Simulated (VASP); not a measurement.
Write the native input for VASP 6.6.1 that does the following.

| Property | Result |
| --- | --- |
| Task | single point |
| Functional | PBE |
| Dispersion | D3(BJ) |
| Potentials or basis | VASP PAW PBE potentials, release 64 (As, Sb) |
| Cutoff | 400 eV |
| k mesh | 9 × 9 × 1 |
| Occupations | gaussian, width 0.02 eV |
| Spin | no spin polarisation |
| Dipole correction | yes |
| Further INCAR settings | ALGO = Normal; EDIFF = 1e-06; NBANDS = 12; NELMDL = -8 |

The structure of SbAs lies in POSCAR:

```
SbAs
1.0
    3.6460000000      0.0000000000      0.0000000000
   -1.8230000000      3.1575286222      0.0000000000
    0.0000000000      0.0000000000     28.0000000000
As Sb
1 1
Direct
    0.3333333333      0.6666666667      0.5116250000
    0.6666666667      0.3333333333      0.4883750000
```

The input as run:

INCAR

```
PREC = Accurate ; ENCUT = 400
EDIFF = 1E-6 ; ISMEAR = 0
SIGMA = 0.02 ; LREAL = False
LASPH = True ; NELM = 120
ALGO = Normal ; ISIF = 2
LWAVE = False ; LCHARG = True
LDIPOL = True ; IDIPOL = 3
DIPOL = 0.5 0.5 0.500 ; GGA = PE
IVDW = 12 ; LELF = True
LVHAR = True ; LVACPOTAV = True
NBANDS = 12 ; GGA_COMPAT = False
NELMDL = -8
```

KPOINTS

```
Automatic mesh
0
Gamma
  9 9 1
```

Potentials or basis: VASP PAW PBE potentials, release 64 (As, Sb).

Command:

```console
$ cat potpaw_PBE.64/As/POTCAR potpaw_PBE.64/Sb/POTCAR > POTCAR
$ mpirun -np 1 vasp_std > vasp.out
```

Results of the run:

```
Largest force              : 8.099 eV/Å
Band gap on the k mesh     : zero (bands 5 and 6 overlap by 1.10 eV)
Dispersion energy per atom : -0.258 eV
```

Caveat: spin-orbit coupling is left out, which moves the levels of the heavy elements.

It took 65 s on 1 thread of Intel Xeon 8481C, with other jobs on the host, peak memory 0.32 GiB.
